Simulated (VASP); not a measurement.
Input of a VASP 6.6.1 run:

The input POSCAR:

```
InGaN2
1.0
    1.5795333968      0.9682990357      5.5235297027
   -1.5795333968      0.9682990357      5.5235297027
    0.0000000000     -1.9365980714      5.5235297027
Ga In N
1 1 2
Direct
    0.9978051832     -0.0021948168      0.0002856178
    0.5059619822      0.5059619822      0.4821011168
    0.3632475868      0.3632475868      0.3804537888
    0.8829852478      0.8829852478      0.8871594765
```

Contents of INCAR.step1:

```
ALGO = Normal
EDIFF = 1E-5
ENCUT = 660
GGA = PE
GGA_COMPAT = False
ISMEAR = -1
LASPH = True
LCHARG = False
LREAL = False
LWAVE = True
NBANDS = 26
NELM = 120
PREC = Accurate
SIGMA = 0.02
```

Contents of INCAR.step2:

```
ALGO = Normal
EDIFF = 1E-6
ENCUT = 660
GGA_COMPAT = False
ISIF = 2
ISMEAR = -1
ISTART = 1
LASPH = True
LCHARG = True
LELF = True
LMIXTAU = True
LREAL = False
LVHAR = True
LWAVE = False
METAGGA = R2SCAN
NBANDS = 26
NELM = 120
PREC = Accurate
SIGMA = 0.02
```

KPOINTS

```
k-points
0
Gamma
  8 8 8
```

Potentials or basis: VASP PAW PBE potentials, release 64 (Ga_d, In_d, N).

Launch:

```sh
$ cat potpaw_PBE.64/Ga_d/POTCAR potpaw_PBE.64/In_d/POTCAR potpaw_PBE.64/N/POTCAR > POTCAR
$ cp INCAR.step1 INCAR
$ mpirun -np 1 vasp_std > vasp.out
$ cp INCAR.step2 INCAR
$ mpirun -np 1 vasp_std > vasp.out
```

(1) What does it give for the largest force?

(2) Predict the band gap on the k mesh.

(3) What does it give for the pressure?

Results:

(1) 0.039 eV/Å.

(2) 0.45 eV.

(3) 11.2 GPa.

Caveat: the cell differs from its parent crystal (uniaxial x strain -5.8%); the stress differs along the axes, from 7 to 19 GPa; semilocal functionals underestimate gaps, and a narrow one can read as zero; the PAW data sets were made with another functional, which shifts forces and pressure a little; spin-orbit coupling is left out, which moves the levels of the heavy elements.

Timing: the r2SCAN single point behind this (4 atoms in its input) took 1.7 h of wall time on one MPI rank of virtual AMD Turin. The host was shared with other jobs, which can slow a run.
